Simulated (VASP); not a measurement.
Write the native input for VASP 6.6.1 that does the following.

| Quantity | Value |
| --- | --- |
| Task | relaxation of cell and atoms |
| Functional | PBE |
| Potentials or basis | VASP PAW PBE potentials, release 64 (Lu, Si, N) |
| Cutoff | 600 eV |
| k mesh | 6 × 6 × 4 |
| Occupations | gaussian, width 0.1 eV |
| Spin | no spin polarisation |
| Dipole correction | no |
| Further INCAR settings | ALGO = Normal; EDIFF = 1e-06; IBRION = 2; EDIFFG = -0.04; NSW = 90; ISIF = 3 |

The structure of LuSiN2 lies in POSCAR:

```
LuSiN2
1.0
    3.4450162200      0.0000000000      0.0000000000
   -1.7225081100      2.9834715600      0.0000000000
    0.0000000000      0.0000000000      4.7779241700
Lu Si N
1 1 2
Direct
    0.0000000000      0.0000000000      0.5000000000
    0.0000000000      0.0000000000      0.0000000000
    0.6666666700      0.3333333300      0.2597459900
    0.3333333300      0.6666666700      0.7402540100
```

The cell was generated, and may not be a known phase.

These files were run (other wordings do the same):

INCAR

```
PREC = Accurate
ENCUT = 600
EDIFF = 1E-6
ISMEAR = 0
SIGMA = 0.1
LREAL = F
LASPH = T
NELM = 60
ALGO = Normal
ISIF = 3
LWAVE = F
LCHARG = F
GGA = PE
IBRION = 2
NSW = 90
EDIFFG = -0.04
```

KPOINTS

```
regular mesh
0
Gamma
  6 6 4
```

Potentials or basis: VASP PAW PBE potentials, release 64 (Lu, Si, N).

Command:

```bash
$ cat potpaw_PBE.64/Lu/POTCAR potpaw_PBE.64/Si/POTCAR potpaw_PBE.64/N/POTCAR > POTCAR
$ mpirun -np 1 vasp_std > vasp.out
```

Results of the run:

The relaxed volume is 10.32 Å³/atom. The relaxed cell is a = 2.934 Å, b = 2.934 Å, c = 5.538 Å, α = 90.00°, β = 90.00°, γ = 120.00°, the space group after relaxing (to 0.1 Å) is P-3m1 (No. 164) and the energy gained by relaxing is 813.6 meV/atom. The ionic steps are 19, the pressure after relaxing is 0.2 GPa and the largest force after relaxing is 0.007 eV/Å. The band gap on the k mesh is zero (an odd number of electrons rules out a gap without spin polarisation).

Caveat: the volume moved by over 15 % at a fixed basis, so the end points are rough; spin-orbit coupling is left out, which moves the levels of the heavy elements; an odd number of electrons without spin polarisation forces a metal; a magnetic or distorted state may lie lower.

Run time: 4.7 min on 1 thread of Intel(R) Xeon(R) 6975P-C (Granite Rapids) (shared host), peak memory 0.22 GiB.
